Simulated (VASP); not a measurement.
# Ca10Mg2S in VASP: a series of runs

Ca10Mg2S is run at these levels: PBE; tasks: single point.

All numbers are computed with VASP 6.6.1; they aren't measurements. Logs are shortened: lines on timing, memory, paths and dates and some standing lists are left out, and cuts for length are marked.

**1. The cell of the first run**

The cell holds a slab with vacuum, 13 atoms: a = 6.607 Å, b = 6.210 Å, c = 22.601 Å, α = 90.00°, β = 90.00°, γ = 90.00°.

**2. Single point, PBE**

Contents of INCAR:

```
SYSTEM = Ca10Mg2S
PREC = Accurate ; ENCUT = 520
EDIFF = 1E-7 ; ISMEAR = 0
SIGMA = 0.05 ; LREAL = .FALSE.
LASPH = .TRUE. ; NELM = 80
ALGO = Normal ; ISIF = 2
LWAVE = .FALSE. ; LCHARG = .FALSE.
GGA = PE ; NBANDS = 67
```

Contents of KPOINTS:

```
Automatic mesh
0
G
  3 3 1
  0 0 0
```

Contents of POSCAR:

```
Ca10Mg2S
1.0
    6.6066120000      0.0000000000      0.0000000000
    0.0000000000      6.2102690000      0.0000000000
    0.0000000000      0.0000000000     22.6012710000
Ca Mg S
10 2 1
Direct
    0.6472314403      0.4998727108      0.2066615634
    0.1551795383      0.4993345699      0.1129344451
    0.6781056614      0.5000000805      0.0442452993
    0.9908282793     -0.0019279358      0.1957339921
    0.4965396787     -0.0000974193      0.1199042302
    0.0347818216      0.4869191657      0.4684277712
    0.6112034429      0.5110775395      0.3701801107
    0.1483793811      0.4958366538      0.2846585044
    0.5267035509      0.0286886124      0.4618167270
    1.0107054872     -0.0059957145      0.3621715788
    0.0000000000      0.0000000000      0.0442452993
    0.4991535752      0.0025087480      0.2876380271
    0.6116974934      0.4497628042      0.4884130189
```

Potentials or basis: VASP PAW PBE potentials, release 64 (Ca_sv, Mg, S).

Run with:

```console
cat potpaw_PBE.64/Ca_sv/POTCAR potpaw_PBE.64/Mg/POTCAR potpaw_PBE.64/S/POTCAR > POTCAR
mpirun -np 1 vasp_std > vasp.out
```

OUTCAR:

```text
SYSTEM = Ca10Mg2S
   PREC = Accurate
   ENCUT = 520
   EDIFF = 1E-7
   ISMEAR = 0
   LREAL = .FALSE.
   LASPH = .TRUE.
   NELM = 80
   ISIF = 2
   GGA = PE

 ion  position               nearest neighbor table
   1  0.647  0.500  0.207-
   2  0.155  0.499  0.113-
   3  0.678  0.500  0.044-
   4  0.991  0.998  0.196-
   5  0.497  1.000  0.120-
   6  0.035  0.487  0.468-  13 2.84
   7  0.611  0.511  0.370-  13 2.70
   8  0.148  0.496  0.285-
   9  0.527  0.029  0.462-  13 2.74
  10  0.011  0.994  0.362-
  11  0.000  0.000  0.044-
  12  0.499  0.003  0.288-
  13  0.612  0.450  0.488-   7 2.70   9 2.74   6 2.84

  LATTYP: Found a simple orthorhombic cell.
 ALAT       =     6.2102690000
 B/A-ratio  =     1.0638205849
 C/A-ratio  =     3.6393384892

  Lattice vectors:

 A1 = (   0.0000000000,  -6.2102690000,   0.0000000000)
 A2 = (   6.6066120000,   0.0000000000,   0.0000000000)
 A3 = (   0.0000000000,   0.0000000000,  22.6012710000)

Analysis of symmetry for initial positions (statically):
=====================================================================
 Subroutine PRICEL returns:
 Original cell was already a primitive cell.

 Routine SETGRP: Setting up the symmetry group for a
 simple orthorhombic supercell.

 Subroutine GETGRP returns: Found  1 space group operations
 (whereof  1 operations were pure point group operations)
 out of a pool of  8 trial point group operations.

The static configuration has the point symmetry C_1 .

Analysis of symmetry for dynamics (positions and initial velocities):
=====================================================================
 Subroutine PRICEL returns:
 Original cell was already a primitive cell.

 Routine SETGRP: Setting up the symmetry group for a
 simple orthorhombic supercell.

 Subroutine GETGRP returns: Found  1 space group operations
 (whereof  1 operations were pure point group operations)
 out of a pool of  8 trial point group operations.

The dynamic configuration has the point symmetry C_1 .

 Subroutine INISYM returns: Found  1 space group operations
 (whereof  1 operations are pure point group operations),
 and found     1 'primitive' translations

----------------------------------------------------------------------------------------

                                     Primitive cell

  volume of cell :     927.3039

  direct lattice vectors                    reciprocal lattice vectors
     6.606612000  0.000000000  0.000000000     0.151363513  0.000000000  0.000000000
     0.000000000  6.210269000  0.000000000     0.000000000  0.161023621  0.000000000
     0.000000000  0.000000000 22.601271000     0.000000000  0.000000000  0.044245299

  length of vectors
     6.606612000  6.210269000 22.601271000     0.151363513  0.161023621  0.044245299

  position of ions in fractional coordinates (direct lattice)
     0.647231440  0.499872711  0.206661563
     0.155179538  0.499334570  0.112934445
     0.678105661  0.500000081  0.044245299
     0.990828279  0.998072064  0.195733992
     0.496539679  0.999902581  0.119904230
     0.034781822  0.486919166  0.468427771
     0.611203443  0.511077540  0.370180111
     0.148379381  0.495836654  0.284658504
     0.526703551  0.028688612  0.461816727
     0.010705487  0.994004285  0.362171579
     0.000000000  0.000000000  0.044245299
     0.499153575  0.002508748  0.287638027
     0.611697493  0.449762804  0.488413019

  ion indices of the primitive-cell ions
   primitive index   ion index
                 1           1
                 2           2
                 3           3
                 4           4
                 5           5
                 6           6
                 7           7
                 8           8
                 9           9
                10          10
                11          11
                12          12
                13          13

----------------------------------------------------------------------------------------

 KPOINTS: Automatic mesh

Automatic generation of k-mesh.
 Grid dimensions read from file:
 generate k-points for:    3    3    1

 Generating k-lattice:

  Cartesian coordinates                     Fractional coordinates (reciprocal lattice)
     0.050454504  0.000000000  0.000000000     0.333333333  0.000000000  0.000000000
     0.000000000  0.053674540  0.000000000     0.000000000  0.333333333  0.000000000
     0.000000000  0.000000000  0.044245299     0.000000000  0.000000000  1.000000000

  Length of vectors
     0.050454504  0.053674540  0.044245299

  Shift w.r.t. Gamma in fractional coordinates (k-lattice)
     0.000000000  0.000000000  0.000000000

 Subroutine IBZKPT returns following result:
 ===========================================

 Found      5 irreducible k-points:

 Following reciprocal coordinates:
            Coordinates               Weight
  0.000000  0.000000  0.000000      1.000000
  0.333333  0.000000  0.000000      2.000000
  0.000000  0.333333  0.000000      2.000000
  0.333333  0.333333  0.000000      2.000000
 -0.333333  0.333333  0.000000      2.000000
   k-points           NKPTS =      5   k-points in BZ     NKDIM =      5   number of bands    NBANDS=     67
   number of dos      NEDOS =    301   number of ions     NIONS =     13
   total plane-waves  NPLWV = 403200
   dimension x,y,z NGX =    50 NGY =   48 NGZ =  168
   dimension x,y,z NGXF=   100 NGYF=   96 NGZF=  336
   ions per type =              10   2   1
   NGX,Y,Z   is equivalent  to a cutoff of  12.58, 12.85, 12.36 a.u.
   NGXF,Y,Z  is equivalent  to a cutoff of  25.16, 25.70, 24.71 a.u.
 SYSTEM =  Ca10Mg2S
   PREC   = accura    normal or accurate (medium, high low for compatibility)
   ISTART =      0    job   : 0-new  1-cont  2-samecut
   ICHARG =      2    charge: 1-file 2-atom 10-const
   ISPIN  =      1    spin polarized calculation?
   LNONCOLLINEAR =      F non collinear calculations
   LSORBIT =      F    spin-orbit coupling
   LASPH  =      T    aspherical Exc in radial PAW
   ENCUT  =  520.0 eV  38.22 Ry    6.18 a.u.  12.28 11.55 42.02*2*pi/ulx,y,z
   NELM   =     80;   NELMIN=  2; NELMDL= -5     # of ELM steps
   EDIFF  = 0.1E-06   stopping-criterion for ELM
   LREAL  =      F    real-space projection
   EDIFFG = 0.1E-05   stopping-criterion for IOM
   NSW    =      0    number of steps for IOM
   IBRION =     -1    ionic relax: 0-MD 1-quasi-New 2-CG
   NFREE  =      0    steps in history (QN), initial steepest desc. (CG)
   ISIF   =      2    stress and relaxation
   ISYM   =      2    0-nonsym 1-usesym 2-fastsym
   POTIM  = 0.5000    time-step for ionic-motion
   TEBEG  =    0.0;   TEEND  =   0.0 temperature during run
   PSTRESS=    0.0 pullay stress
   NELECT =     110.0000    total number of electrons
   NUPDOWN=      -1.0000    fix difference up-down
   EMIN   =  10.00;   EMAX   =-10.00  energy-range for DOS
   EFERMI =   0.00;   METHOD = LEGACY
   ISMEAR =     0;   SIGMA  =   0.05  broadening in eV -4-tet -1-fermi 0-gaus
   EFERMI_NEDOS =   21; number of points for ismear=-14 and -15
   IALGO  =     38    algorithm
   IMIX   =      4    mixing-type and parameters
     AMIX     =   0.40;   BMIX     =  1.00
     AMIX_MAG =   1.60;   BMIX_MAG =  1.00
  volume/ion in A,a.u.               =      71.33       481.37
  Fermi-wavevector in a.u.,A,eV,Ry     =   0.804387  1.520071  8.803492  0.647038
  Thomas-Fermi vector in A             =   1.912434
   LORBIT       =      0    0 simple, 1 ext, 2 COOP (PROOUT), +10 PAW based schemes
   GGA     = PE    functional components
   LHFCALC =     F    Hartree Fock is set to
   AEXX    =    0.0000 exact exchange contribution
   IVDW    =     0    specifies the selected vdW correction
   LEPSILON=     F    determine dielectric tensor
   LRPA    =     F    only Hartree local field effects (RPA)
 non-spin polarized calculation
 Gauss-broadening in eV      SIGMA  =   0.05
  energy-cutoff  :      520.00
  volume of cell :      927.30
 maximum number of plane-waves:     25023
 NGX is ok and might be reduce to    50

 number of electron     110.0000006 magnetization

 Free energy of the ion-electron system (eV)
  ---------------------------------------------------
  ext. energy  EPLUGINS =         0.00000000
  ---------------------------------------------------
  free energy    TOTEN  =       -26.90086120 eV

  energy without entropy =      -26.88726678  energy(sigma->0) =      -26.89406399

 E-fermi :  -0.1969     XC(G=0):  -4.8360

 val. band max:       -0.2210492568   @ k =   0.0000   0.0000   0.0000
 cond. band min:      -0.1088878222   @ k =   0.0000   0.3333   0.0000
 fundamental gap:      0.1121614345
 Fermi energy:        -0.1969399318

 k-point     1 :       0.0000    0.0000    0.0000
  band No.  band energies     occupation
      1     -42.8718      2.00000
      2     -42.7888      2.00000
      3     -42.7523      2.00000
      4     -42.2919      2.00000
      5     -42.1513      2.00000
      6     -42.1381      2.00000
[... 59 lines left out ...]
     66       0.9255      0.00000
     67       1.1205      0.00000

 k-point     2 :       0.3333    0.0000    0.0000
  band No.  band energies     occupation
      1     -42.8718      2.00000
      2     -42.7888      2.00000
      3     -42.7523      2.00000
      4     -42.2919      2.00000
      5     -42.1512      2.00000
      6     -42.1380      2.00000
[... 59 lines left out ...]
     66       1.0084      0.00000
     67       1.1436      0.00000

 k-point     3 :       0.0000    0.3333    0.0000
  band No.  band energies     occupation
      1     -42.8718      2.00000
      2     -42.7888      2.00000
      3     -42.7523      2.00000
      4     -42.2918      2.00000
      5     -42.1512      2.00000
      6     -42.1382      2.00000
[... 59 lines left out ...]
     66       0.9981      0.00000
     67       1.0449      0.00000

 k-point     4 :       0.3333    0.3333    0.0000
  band No.  band energies     occupation
      1     -42.8718      2.00000
      2     -42.7888      2.00000
      3     -42.7523      2.00000
      4     -42.2918      2.00000
      5     -42.1510      2.00000
      6     -42.1381      2.00000
[... 59 lines left out ...]
     66       1.0492      0.00000
     67       1.2445      0.00000

 k-point     5 :      -0.3333    0.3333    0.0000
  band No.  band energies     occupation
      1     -42.8718      2.00000
      2     -42.7888      2.00000
      3     -42.7523      2.00000
      4     -42.2918      2.00000
      5     -42.1510      2.00000
      6     -42.1381      2.00000
[... 59 lines left out ...]
     66       1.0780      0.00000
     67       1.2543      0.00000

------------------------ aborting loop because EDIFF is reached ----------------------------------------

  FORCE on cell =-STRESS in cart. coord.  units (eV):
  Direction    XX          YY          ZZ          XY          YZ          ZX
  --------------------------------------------------------------------------------------
  -------------------------------------------------------------------------------------
  Total       -4.8092566     -3.5573421      0.0591267     -0.0129252     -0.0463066      0.1894991
  in kB       -8.3093385     -6.1463055      0.1021579     -0.0223318     -0.0800077      0.3274128
  external PRESSURE =      -4.7844954 kB  Pullay stress =       0.0000000 kB

 VOLUME and BASIS-vectors are now :
 -----------------------------------------------------------------------------
  energy-cutoff  :      520.00
  volume of cell :      927.30
      direct lattice vectors                 reciprocal lattice vectors
     6.606612000  0.000000000  0.000000000     0.151363513  0.000000000  0.000000000
     0.000000000  6.210269000  0.000000000     0.000000000  0.161023621  0.000000000
     0.000000000  0.000000000 22.601271000     0.000000000  0.000000000  0.044245299

 POSITION                                       TOTAL-FORCE (eV/Angst)
 -----------------------------------------------------------------------------------
      4.27601      3.10434      4.67081        -0.005789      0.000232      0.005312
      1.02521      3.10100      2.55246        -0.000918     -0.000592     -0.003612
      4.47998      3.10513      1.00000         0.065267      0.001411     -0.339314
      6.54602      6.19830      4.42384         0.000418     -0.000495     -0.002378
      3.28044      6.20966      2.70999        -0.002503      0.000357     -0.001575
      0.22979      3.02390     10.58706        -0.098106      0.003076      0.018901
      4.03798      3.17393      8.36654        -0.034319      0.019566     -0.021034
      0.98028      3.07928      6.43364        -0.006518     -0.002834      0.003042
      3.47973      0.17816     10.43764        -0.005169     -0.001689     -0.007579
      0.07073      6.17303      8.18554         0.005385     -0.002274     -0.001541
      0.00000      0.00000      1.00000        -0.062004     -0.001408      0.333120
      3.29771      0.01558      6.50099        -0.001295      0.003515     -0.003764
      4.04125      2.79315     11.03876         0.145553     -0.018866      0.020423
 -----------------------------------------------------------------------------------
    total drift:                               -0.000996      0.000624      0.000038

  FREE ENERGIE OF THE ION-ELECTRON SYSTEM (eV)
  ---------------------------------------------------
  free  energy   TOTEN  =       -26.9008611989 eV

  energy  without entropy=      -26.8872667807  energy(sigma->0) =      -26.89406399
```

It took 13 min on 1 thread of Intel Xeon Platinum 8259CL at 2.50GHz (Skylake/Cascade Lake), shared host; peak memory 0.91 GiB.

What came out:

```
Free energy            : -26.9009 eV
Largest force          : 0.346 eV/Å
Band gap on the k mesh : zero (bands 55 and 56 overlap by 0.18 eV)
```

Forces on the atoms (eV/Å):
```
Ca  -0.006  0.000  0.005
Ca  -0.001 -0.001 -0.004
Ca   0.065  0.001 -0.339
Ca   0.000  0.000 -0.002
Ca  -0.003  0.000 -0.002
Ca  -0.098  0.003  0.019
Ca  -0.034  0.020 -0.021
Ca  -0.007 -0.003  0.003
Ca  -0.005 -0.002 -0.008
Ca   0.005 -0.002 -0.002
Mg  -0.062 -0.001  0.333
Mg  -0.001  0.004 -0.004
S    0.146 -0.019  0.020
```

Levels at points of the mesh, in eV from the Fermi level:
| k point | band 54 | band 55 | band 56 | band 57 | band 58 | band 59 |
| --- | --- | --- | --- | --- | --- | --- |
| (0.00, 0.00, 0.00) | -0.19 | -0.05 | -0.02 | 0.09 | 0.45 | 0.50 |

Caveat: there is no dipole correction, which matters where the two faces differ.

[end of part 1 of 2]

The gap in the log of VASP goes by the Fermi energy; the results here count the filled bands.